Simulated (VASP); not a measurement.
Here is a VASP 6.6.1 calculation.

File POSCAR:

```
LuGaAs2
1.0
    1.9502578532      1.1259818965      6.4227395599
   -1.9502578532      1.1259818965      6.4227395599
    0.0000000000     -2.2519637931      6.4227395599
Ga Lu As
1 1 2
Direct
    0.9820650114      0.0331120322     -0.0120255162
    0.5033984848      0.4901863858      0.5028595843
    0.3040001375      0.2236251247      0.2474611248
    0.7047541164      0.7684779978      0.7570519984
```

INCAR.step1

```
SYSTEM = LuGaAs2
ALGO = Normal
EDIFF = 1E-4
ENCUT = 520
GGA = PE
ISMEAR = -1
LASPH = .TRUE.
LCHARG = .FALSE.
LREAL = .FALSE.
LWAVE = .TRUE.
NBANDS = 32
NELM = 100
PREC = Accurate
SIGMA = 0.039
```

The input INCAR.step2:

```
SYSTEM = LuGaAs2
ALGO = Normal
EDIFF = 1E-6
ENCUT = 520
ISIF = 2
ISMEAR = -1
ISTART = 1
LASPH = .TRUE.
LCHARG = .FALSE.
LMIXTAU = .TRUE.
LREAL = .FALSE.
LWAVE = .FALSE.
METAGGA = R2SCAN
NBANDS = 32
NELM = 100
PREC = Accurate
SIGMA = 0.039
```

KPOINTS

```
k-points
0
G
  4 4 4
  0 0 0
```

Potentials or basis: VASP PAW PBE potentials, release 64 (Ga_d, Lu, As).

The run is started by

```sh
$ cat potpaw_PBE.64/Ga_d/POTCAR potpaw_PBE.64/Lu/POTCAR potpaw_PBE.64/As/POTCAR > POTCAR
$ cp INCAR.step1 INCAR
$ mpirun -np 1 vasp_std > vasp.out
$ cp INCAR.step2 INCAR
$ mpirun -np 1 vasp_std > vasp.out
```

(1) What does it give for the pressure?

(2) What does it give for the band gap on the k mesh?

Answers

(1) 1.1 GPa.

(2) zero (band 24 reaches 4.91 eV, above the bottom of band 25 at 3.73 eV).

Caveat: the k points lie up to 0.47 Å⁻¹ apart; the PAW data sets were made with another functional, which shifts forces and pressure a little; spin-orbit coupling is left out, which moves the levels of the heavy elements.

The r2SCAN single point behind this (4 atoms in its input) needed 27 min (wall time) on one MPI rank of Intel Xeon Platinum 8259CL (Skylake/Cascade Lake). The host was shared, so the time is rough.
